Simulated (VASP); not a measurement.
# ScBSb3 (Pm-3m) in VASP: notebook

ScBSb3 is run at these levels: PBE; tasks: relaxation of cell and atoms.

Everything below comes from runs of VASP 6.6.1. Logs are shortened: lines on timing, memory, paths and dates and some standing lists are left out, and cuts for length are marked.

## (1) The cell of the first run

It takes space group Pm-3m (No. 221, cubic). The conventional cell has a = 4.842 Å, b = 4.842 Å, c = 4.842 Å, α = 90.00°, β = 90.00°, γ = 90.00°. Sc (site symmetry m-3m) has 6 Sb at 2.42 Å within 3.2 Å. Within 4.5 Å of B (site symmetry m-3m) lie 12 Sb at 3.42 Å and 8 Sc at 4.19 Å. Sb (site symmetry 4/mmm) has 2 Sc at 2.42 Å within 3.2 Å.

The cell was generated, and may not be a known phase.

## (2) Relaxation of cell and atoms, PBE

The input, INCAR:

```
SYSTEM = ScBSb3
  ALGO = Normal
  EDIFF = 1E-7
  EDIFFG = -0.08
  ENCUT = 500
  GGA = PE
  GGA_COMPAT = .False.
  IBRION = 2
  ISIF = 3
  ISMEAR = 0
  LASPH = .True.
  LCHARG = .False.
  LREAL = .False.
  LWAVE = .False.
  NELM = 120
  NELMIN = 4
  NSW = 36
  PREC = Accurate
  SIGMA = 0.2
```

The input, KPOINTS:

```
k-points
0
Gamma
  4 4 4
  0 0 0
```

The input, POSCAR:

```
ScBSb3
1.0
    4.8422160200      0.0000000000      0.0000000000
    0.0000000000      4.8422160200      0.0000000000
    0.0000000000      0.0000000000      4.8422160200
Sc B Sb
1 1 3
Direct
    0.0000000000      0.0000000000      0.0000000000
    0.5000000000      0.5000000000      0.5000000000
    0.5000000000      0.0000000000      0.0000000000
    0.0000000000      0.5000000000      0.0000000000
    0.0000000000      0.0000000000      0.5000000000
```

Potentials or basis: VASP PAW PBE potentials, release 64 (Sc_sv, B, Sb).

The run is started by

```sh
> cat potpaw_PBE.64/Sc_sv/POTCAR potpaw_PBE.64/B/POTCAR potpaw_PBE.64/Sb/POTCAR > POTCAR
> mpirun -np 1 vasp_std > vasp.out
```

OUTCAR:

```text
SYSTEM = ScBSb3
   EDIFF = 1E-7
   EDIFFG = -0.08
   ENCUT = 500
   GGA = PE
   IBRION = 2
   ISIF = 3
   ISMEAR = 0
   LASPH = .True.
   LREAL = .False.
   NELM = 120
   NELMIN = 4
   NSW = 36
   PREC = Accurate

 ion  position               nearest neighbor table
   1  0.000  0.000  0.000-   3 2.42   4 2.42   5 2.42   5 2.42   4 2.42   3 2.42
   2  0.500  0.500  0.500-
   3  0.500  0.000  0.000-   1 2.42   1 2.42   5 3.42   5 3.42   4 3.42   4 3.42   4 3.42   5 3.42
                             5 3.42   4 3.42
   4  0.000  0.500  0.000-   1 2.42   1 2.42   5 3.42   5 3.42   3 3.42   3 3.42   5 3.42   5 3.42
                             3 3.42   3 3.42
   5  0.000  0.000  0.500-   1 2.42   1 2.42   4 3.42   3 3.42   3 3.42   4 3.42   4 3.42   4 3.42
                             3 3.42   3 3.42

  LATTYP: Found a simple cubic cell.
 ALAT       =     4.8422160200

  Lattice vectors:

 A1 = (   4.8422160200,   0.0000000000,   0.0000000000)
 A2 = (   0.0000000000,   4.8422160200,   0.0000000000)
 A3 = (   0.0000000000,   0.0000000000,   4.8422160200)

Analysis of symmetry for initial positions (statically):
=====================================================================
 Subroutine PRICEL returns:
 Original cell was already a primitive cell.

 Routine SETGRP: Setting up the symmetry group for a
 simple cubic supercell.

 Subroutine GETGRP returns: Found 48 space group operations
 (whereof 48 operations were pure point group operations)
 out of a pool of 48 trial point group operations.

The static configuration has the point symmetry O_h .

Analysis of symmetry for dynamics (positions and initial velocities):
=====================================================================
 Subroutine PRICEL returns:
 Original cell was already a primitive cell.

 Routine SETGRP: Setting up the symmetry group for a
 simple cubic supercell.

 Subroutine GETGRP returns: Found 48 space group operations
 (whereof 48 operations were pure point group operations)
 out of a pool of 48 trial point group operations.

The dynamic configuration has the point symmetry O_h .

 Subroutine INISYM returns: Found 48 space group operations
 (whereof 48 operations are pure point group operations),
 and found     1 'primitive' translations

----------------------------------------------------------------------------------------

                                     Primitive cell

  volume of cell :     113.5357

  direct lattice vectors                    reciprocal lattice vectors
     4.842216020  0.000000000  0.000000000     0.206517015  0.000000000  0.000000000
     0.000000000  4.842216020  0.000000000     0.000000000  0.206517015  0.000000000
     0.000000000  0.000000000  4.842216020     0.000000000  0.000000000  0.206517015

  length of vectors
     4.842216020  4.842216020  4.842216020     0.206517015  0.206517015  0.206517015

  position of ions in fractional coordinates (direct lattice)
     0.000000000  0.000000000  0.000000000
     0.500000000  0.500000000  0.500000000
     0.500000000  0.000000000  0.000000000
     0.000000000  0.500000000  0.000000000
     0.000000000  0.000000000  0.500000000

  ion indices of the primitive-cell ions
   primitive index   ion index
                 1           1
                 2           2
                 3           3
                 4           4
                 5           5

----------------------------------------------------------------------------------------

 KPOINTS: k-points

Automatic generation of k-mesh.
 Grid dimensions read from file:
 generate k-points for:    4    4    4

 Generating k-lattice:

  Cartesian coordinates                     Fractional coordinates (reciprocal lattice)
     0.051629254  0.000000000  0.000000000     0.250000000  0.000000000  0.000000000
     0.000000000  0.051629254  0.000000000     0.000000000  0.250000000  0.000000000
     0.000000000  0.000000000  0.051629254     0.000000000  0.000000000  0.250000000

  Length of vectors
     0.051629254  0.051629254  0.051629254

  Shift w.r.t. Gamma in fractional coordinates (k-lattice)
     0.000000000  0.000000000  0.000000000

 Subroutine IBZKPT returns following result:
 ===========================================

 Found     10 irreducible k-points:

 Following reciprocal coordinates:
            Coordinates               Weight
  0.000000  0.000000  0.000000      1.000000
  0.250000  0.000000  0.000000      6.000000
  0.500000  0.000000  0.000000      3.000000
  0.250000  0.250000  0.000000     12.000000
  0.500000  0.250000  0.000000     12.000000
  0.500000  0.500000  0.000000      3.000000
  0.250000  0.250000  0.250000      8.000000
  0.500000  0.250000  0.250000     12.000000
  0.500000  0.500000  0.250000      6.000000
  0.500000  0.500000  0.500000      1.000000
   k-points           NKPTS =     10   k-points in BZ     NKDIM =     10   number of bands    NBANDS=     18
   number of dos      NEDOS =    301   number of ions     NIONS =      5
   total plane-waves  NPLWV =  46656
   dimension x,y,z NGX =    36 NGY =   36 NGZ =   36
   dimension x,y,z NGXF=    72 NGYF=   72 NGZF=   72
   ions per type =               1   1   3
   NGX,Y,Z   is equivalent  to a cutoff of  12.36, 12.36, 12.36 a.u.
   NGXF,Y,Z  is equivalent  to a cutoff of  24.72, 24.72, 24.72 a.u.
 SYSTEM =  ScBSb3
   PREC   = accura    normal or accurate (medium, high low for compatibility)
   ISTART =      0    job   : 0-new  1-cont  2-samecut
   ICHARG =      2    charge: 1-file 2-atom 10-const
   ISPIN  =      1    spin polarized calculation?
   LNONCOLLINEAR =      F non collinear calculations
   LSORBIT =      F    spin-orbit coupling
   LASPH  =      T    aspherical Exc in radial PAW
   ENCUT  =  500.0 eV  36.75 Ry    6.06 a.u.   8.83  8.83  8.83*2*pi/ulx,y,z
   NELM   =    120;   NELMIN=  4; NELMDL= -5     # of ELM steps
   EDIFF  = 0.1E-06   stopping-criterion for ELM
   LREAL  =      F    real-space projection
   EDIFFG = -.8E-01   stopping-criterion for IOM
   NSW    =     36    number of steps for IOM
   IBRION =      2    ionic relax: 0-MD 1-quasi-New 2-CG
   NFREE  =      1    steps in history (QN), initial steepest desc. (CG)
   ISIF   =      3    stress and relaxation
   ISYM   =      2    0-nonsym 1-usesym 2-fastsym
   POTIM  = 0.5000    time-step for ionic-motion
   TEBEG  =    0.0;   TEEND  =   0.0 temperature during run
   PSTRESS=    0.0 pullay stress
   NELECT =      29.0000    total number of electrons
   NUPDOWN=      -1.0000    fix difference up-down
   EMIN   =  10.00;   EMAX   =-10.00  energy-range for DOS
   EFERMI =   0.00;   METHOD = LEGACY
   ISMEAR =     0;   SIGMA  =   0.20  broadening in eV -4-tet -1-fermi 0-gaus
   EFERMI_NEDOS =   21; number of points for ismear=-14 and -15
   IALGO  =     38    algorithm
   IMIX   =      4    mixing-type and parameters
     AMIX     =   0.40;   BMIX     =  1.00
     AMIX_MAG =   1.60;   BMIX_MAG =  1.00
  volume/ion in A,a.u.               =      22.71       153.24
  Fermi-wavevector in a.u.,A,eV,Ry     =   1.038716  1.962888 14.679736  1.078930
  Thomas-Fermi vector in A             =   2.173213
   LORBIT       =      0    0 simple, 1 ext, 2 COOP (PROOUT), +10 PAW based schemes
   GGA     = PE    functional components
   LHFCALC =     F    Hartree Fock is set to
   AEXX    =    0.0000 exact exchange contribution
   IVDW    =     0    specifies the selected vdW correction
   LEPSILON=     F    determine dielectric tensor
   LRPA    =     F    only Hartree local field effects (RPA)
 conjugate gradient relaxation of ions
 non-spin polarized calculation
 Gauss-broadening in eV      SIGMA  =   0.20
  energy-cutoff  :      500.00
  volume of cell :      113.54
 maximum number of plane-waves:      2897
 NGX is ok and might be reduce to    36

--------------------------------------- Ionic step        1  -------------------------------------------

 number of electron      29.0000004 magnetization

 Free energy of the ion-electron system (eV)
  ---------------------------------------------------
  ext. energy  EPLUGINS =         0.00000000
  ---------------------------------------------------
  free energy    TOTEN  =       -17.04247368 eV

  energy without entropy =      -16.92931657  energy(sigma->0) =      -16.98589513

 E-fermi :   6.8264     XC(G=0): -10.0503

 val. band max:        6.8235556922   @ k =   0.5000   0.2500   0.0000
 cond. band min:       6.9235705737   @ k =   0.2500   0.0000   0.0000
 fundamental gap:      0.1000148815
 Fermi energy:         6.8263659365

 k-point     1 :       0.0000    0.0000    0.0000
  band No.  band energies     occupation
      1     -40.7815      2.00000
      2     -19.8526      2.00000
      3     -19.8526      2.00000
      4     -19.8526      2.00000
      5      -4.9619      2.00000
      6      -1.4779      2.00000
[... 10 lines left out ...]
     17       7.8261      0.00000
     18       7.9075      0.00000
[... 248 lines left out ...]
 POSITION                                       TOTAL-FORCE (eV/Angst)
 -----------------------------------------------------------------------------------
      0.00000      0.00000      0.00000         0.000000      0.000000      0.000000
      2.83867      2.83867      2.83867        -0.000000     -0.000000      0.000000
      2.83867      0.00000      0.00000         0.000000      0.000000      0.000000
     -0.00000      2.83867      0.00000        -0.000000      0.000000      0.000000
     -0.00000     -0.00000      2.83867        -0.000000     -0.000000      0.000000
 -----------------------------------------------------------------------------------
    total drift:                               -0.000000      0.000000     -0.000000

  FREE ENERGIE OF THE ION-ELECTRON SYSTEM (eV)
  ---------------------------------------------------
  free  energy   TOTEN  =       -19.5251368849 eV

  energy  without entropy=      -19.4293192525  energy(sigma->0) =      -19.47722807

--------------------------------------- Ionic step        3  -------------------------------------------

 number of electron      29.0000010 magnetization

 Free energy of the ion-electron system (eV)
  ---------------------------------------------------
  ext. energy  EPLUGINS =         0.00000000
  ---------------------------------------------------
  free energy    TOTEN  =       -19.80846109 eV

  energy without entropy =      -19.71590051  energy(sigma->0) =      -19.76218080

 E-fermi :   3.5834     XC(G=0):  -8.6494

 val. band max:        3.5721264027   @ k =   0.5000   0.2500   0.0000
 cond. band min:       3.6217954822   @ k =   0.2500   0.0000   0.0000
 fundamental gap:      0.0496690794
 Fermi energy:         3.5834084960

 k-point     1 :       0.0000    0.0000    0.0000
  band No.  band energies     occupation
      1     -44.9036      2.00000
      2     -23.6641      2.00000
      3     -23.6641      2.00000
      4     -23.6641      2.00000
      5      -6.5521      2.00000
      6      -4.4642      2.00000
[... 10 lines left out ...]
     17       4.1797      0.00002
     18       5.0879      0.00000
[... 209 lines left out ...]
 POSITION                                       TOTAL-FORCE (eV/Angst)
 -----------------------------------------------------------------------------------
      0.00000      0.00000      0.00000        -0.000000     -0.000000      0.000000
      2.70993      2.70993      2.70993        -0.000000      0.000000      0.000000
      2.70993      0.00000      0.00000        -0.000000      0.000000      0.000000
     -0.00000      2.70993      0.00000         0.000000      0.000000      0.000000
     -0.00000     -0.00000      2.70993         0.000000     -0.000000      0.000000
 -----------------------------------------------------------------------------------
    total drift:                                0.000000      0.000000     -0.000000

  FREE ENERGIE OF THE ION-ELECTRON SYSTEM (eV)
  ---------------------------------------------------
  free  energy   TOTEN  =       -19.8084610862 eV

  energy  without entropy=      -19.7159005053  energy(sigma->0) =      -19.76218080

 reached required accuracy - stopping structural energy minimisation
```

Wall time 3.4 min (1 thread of Intel Xeon 8481C, shared host); peak memory 0.22 GiB.

What came out:

```
Free energy                           : -19.8085 eV
Relaxed volume                        : 31.84 Å³/atom
Relaxed cell                          : a = 5.420 Å, b = 5.420 Å, c = 5.420 Å, α = 90.00°, β = 90.00°, γ = 90.00°
Space group after relaxing (to 0.1 Å) : Pm-3m (No. 221)
Energy gained by relaxing             : 553.2 meV/atom
Ionic steps                           : 3
Pressure after relaxing               : 0.3 GPa
Band gap on the k mesh                : zero (an odd number of electrons rules out a gap without spin polarisation)
```

The path:
| step | energy change (eV) | largest force (eV/Å) | pressure (GPa) | volume (Å³) |
| --- | --- | --- | --- | --- |
| 1 | 0.0000 | 0.0000 | 25.22 | 113.54 |
| 2 | -2.4827 | 0.0000 | -3.62 | 182.99 |
| 3 | -2.7660 | 0.0000 | 0.31 | 159.21 |

Final structure:
```xyz
5
Lattice="5.4199 0.0000 0.0000 0.0000 5.4199 0.0000 0.0000 0.0000 5.4199" Properties=species:S:1:pos:R:3 pbc="T T T"
Sc    0.0000    0.0000    0.0000
B     2.7099    2.7099    2.7099
Sb    2.7099    0.0000    0.0000
Sb    0.0000    2.7099    0.0000
Sb    0.0000    0.0000    2.7099
```

Caveat: the volume moved by over 15 % at a fixed basis, so the end points are rough; spin-orbit coupling is left out, which moves the levels of the heavy elements; an odd number of electrons without spin polarisation forces a metal; a magnetic or distorted state may lie lower.

## (3) Relaxation of cell and atoms, PBE

This run uses another cell than the first one, of 22.93 Å³/atom.

The input, INCAR:

```
PREC     = Accurate       # precision mode
ENCUT    = 500            # plane-wave cutoff, eV
EDIFF    = 1E-7           # SCF threshold, eV
ISMEAR   = 0              # smearing method
SIGMA    = 0.2            # smearing width, eV
LREAL    = False          # projectors in reciprocal space
LASPH    = True           # aspherical terms in the spheres
NELM     = 120            # most SCF steps
ALGO     = Normal         # electronic algorithm
ISIF     = 3              # what is computed and relaxed
LWAVE    = False          # write WAVECAR
LCHARG   = False          # write CHGCAR
GGA      = PE             # functional
IBRION   = 2              # ionic algorithm
NSW      = 36             # ionic steps
EDIFFG   = -0.08          # ionic threshold
GGA_COMPAT= False        
NELMIN   = 4
```

The input, KPOINTS:

```
regular mesh
0
Gamma
  4 4 4
```

The input, POSCAR:

```
ScBSb3
1.0
    4.8580341000      0.0000000000      0.0000000000
    0.0000000000      4.8580341000      0.0000000000
    0.0000000000      0.0000000000      4.8580341000
Sc B Sb
1 1 3
Direct
    0.5000000000      0.5000000000      0.5000000000
    0.0000000000      0.0000000000      0.0000000000
    0.5000000000      0.0000000000      0.0000000000
    0.0000000000      0.5000000000      0.0000000000
    0.0000000000      0.0000000000      0.5000000000
```

Potentials or basis: VASP PAW PBE potentials, release 64 (Sc_sv, B, Sb).

The run is started by

```sh
> cat potpaw_PBE.64/Sc_sv/POTCAR potpaw_PBE.64/B/POTCAR potpaw_PBE.64/Sb/POTCAR > POTCAR
> mpirun -np 1 vasp_std > vasp.out
```

Wall time 35 s (1 thread of Intel Xeon 8481C, shared host); peak memory 0.22 GiB.

It converged, with:

```yaml
Free_energy: -23.6811 eV
Relaxed_volume: 22.48 Å³/atom
Relaxed_cell: a = 4.826 Å, b = 4.826 Å, c = 4.826 Å, α = 90.00°, β = 90.00°, γ = 90.00°
Space_group_after_relaxing_to_0.1_Å: Pm-3m (No. 221)
Energy_gained_by_relaxing: 0.7 meV/atom
Ionic_steps: 2
Pressure_after_relaxing: 0.5 GPa
Band_gap_on_the_k_mesh: zero (an odd number of electrons rules out a gap without spin polarisation)
```

Step by step:
```csv
step,energy change (eV),largest force (eV/Å),pressure (GPa),volume (Å³)
1,0.0000,0.0000,-0.95,114.65
2,-0.0037,0.0000,0.45,112.41
```

Final structure:
```yaml
crystal:
  lattice:
    - [4.82613, 0.00000, 0.00000]
    - [0.00000, 4.82613, 0.00000]
    - [0.00000, 0.00000, 4.82613]
  atoms:
    - { symbol: Sc, position: [0.50000, 0.50000, 0.50000] }
    - { symbol: B, position: [0.00000, 0.00000, 0.00000] }
    - { symbol: Sb, position: [0.50000, 0.00000, 0.00000] }
    - { symbol: Sb, position: [0.00000, 0.50000, 0.00000] }
    - { symbol: Sb, position: [0.00000, 0.00000, 0.50000] }
```

Levels at points of the mesh, in eV from the Fermi level:
| k point | band 10 | band 11 | band 12 | band 13 | band 14 | band 15 | band 16 | band 17 | band 18 |
| --- | --- | --- | --- | --- | --- | --- | --- | --- | --- |
| (0.00, 0.00, 0.00) | -5.55 | -3.56 | 0.38 | 0.38 | 0.38 | 0.39 | 0.39 | 0.39 | 0.48 |
| (0.50, 0.00, 0.00) | -4.24 | -2.16 | -2.01 | -1.70 | -1.70 | -0.42 | -0.42 | 0.56 | 0.58 |
| (0.50, 0.50, 0.00) | -4.32 | -2.10 | -2.10 | -1.22 | -1.22 | 0.72 | 0.73 | 0.97 | 2.02 |
| (0.50, 0.50, 0.50) | -4.56 | -4.56 | -0.34 | 0.89 | 0.89 | 0.89 | 1.06 | 1.06 | 2.62 |

Caveat: spin-orbit coupling is left out, which moves the levels of the heavy elements; an odd number of electrons without spin polarisation forces a metal; a magnetic or distorted state may lie lower.

The gap in the log of VASP goes by the Fermi energy; the results here count the filled bands.